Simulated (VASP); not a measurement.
Runs of VASP 6.6.1 on OsIF. The structure is that of space group P3m1 (No. 156), or close to it. The cells are those of the table. 

```tsv
level	potentials or basis	cell	smearing	gap on the mesh (eV)	largest force (eV/Å)
PBE	VASP PAW PBE potentials, release 64 (Os, F, I)	a = 3.802, b = 3.802, c = 29.527 Å, angles 90.0, 90.0, 120.0°, 3 atoms	fermi-dirac 0.02 eV	1.34	0.02
PBEsol	VASP PAW PBE potentials, release 64 (Os, F, I)	a = 3.747, b = 3.747, c = 29.527 Å, angles 90.0, 90.0, 120.0°, 3 atoms	fermi-dirac 0.02 eV	(b)	0.05
LDA	VASP PAW LDA potentials, release 64 (Os, F, I)	a = 3.770, b = 3.770, c = 29.527 Å, angles 90.0, 90.0, 120.0°, 3 atoms	gaussian 0.01 eV	1.27	0.74
PBE	VASP PAW PBE potentials, release 64 (Os, F, I)	a = 3.770, b = 3.770, c = 29.527 Å, angles 90.0, 90.0, 120.0°, 3 atoms	fermi-dirac 0.02 eV	1.37	0.24
LDA	VASP PAW LDA potentials, release 64 (Os, F, I)	a = 3.719, b = 3.719, c = 29.527 Å, angles 90.0, 90.0, 120.0°, 3 atoms	fermi-dirac 0.02 eV	(a)	0.05
```

Alike in all rows: task single point; no spin polarisation; k mesh 12 × 12 × 1; cutoff (eV) 520.

Problem. Fill in the values left out.

Solution. (a) 1.33; (b) 1.36.

Caveats: spin-orbit coupling is left out, which moves the levels of the heavy elements; the PAW data sets were made with another functional, which shifts forces and pressure a little (some runs).

A k mesh can miss the band edges, and the runs leave out spin-orbit coupling on I, Os.

Wall-clock times with 3 atoms in the input: LDA single point (2 runs), 94 s each; PBE single point (2 runs), 90 to 99 s each; PBEsol single point, 98 s. They ran on one MPI rank of Intel Xeon 6975P-C (Granite Rapids). Launch command: `mpirun -np 1 vasp_std > vasp.out`. This isn't a like-for-like benchmark. The hosts were shared, so the times are rough.
